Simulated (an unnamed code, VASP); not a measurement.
## One calculation of TiC, two programs

```xyz
2
Lattice="0.0000 2.1640 2.1640 2.1640 0.0000 2.1640 2.1640 2.1640 0.0000" Properties=species:S:1:pos:R:3 pbc="T T T"
Ti    0.0000    0.0000   -0.0500
C     2.1640    2.1640    2.1640
```

Change from the starting cell: all Ti atoms moved +0.050 Å, as atom 1 towards its neighbour atom 2 (C) at 2.164 Å.

Alike in both runs: task single point; functional PBEsol; k mesh 18 × 18 × 18; occupations gaussian, width 0.15 eV; no spin polarisation.

```csv
,VASP,unnamed code
version,VASP 6.6.1,unnamed code
potentials or method,"VASP PAW PBE potentials, release 64 (Ti_sv, C)","scalar-relativistic, plane waves, PAW"
plane-wave cutoff (eV),520,420
valence electrons in the cell,16,16
```

|  | VASP | unnamed code | unnamed code less VASP |
| --- | --- | --- | --- |
| gap on the k mesh at the Fermi level (eV) | none | none | - |
| pressure (GPa) | -5.6 | -5.9 | -0.24 |
| traceless stress, the component that is largest in VASP (GPa) | 0.45 | 0.45 | -0.003 |
| rms of the force components (eV/Å) | 0.270 | 0.270 | -0.0005 |

VASP's potentials were made for PBE, not for PBEsol. Atom by atom the forces differ by 0.000 eV/Å (rms over components). A gap of «none» marks a metal or a gap that the smearing closes. The functional is the same, so the differences come from potentials, cutoffs and numerics.

Time and hardware:

- unnamed code: 32 s of wall time on 1 thread of an Intel Xeon at 2.5 GHz (Skylake/Cascade Lake), started by `dft run input.yaml --threads 1 --pin off --max-ram 2560MiB --backend cpu --events-out ev --progress --plain --runs-dir out`.

Each run was timed once on a shared host, so it is rough. A run may also have computed things that aren't shown. The unnamed code was a development build. These times show the scale of the cost.
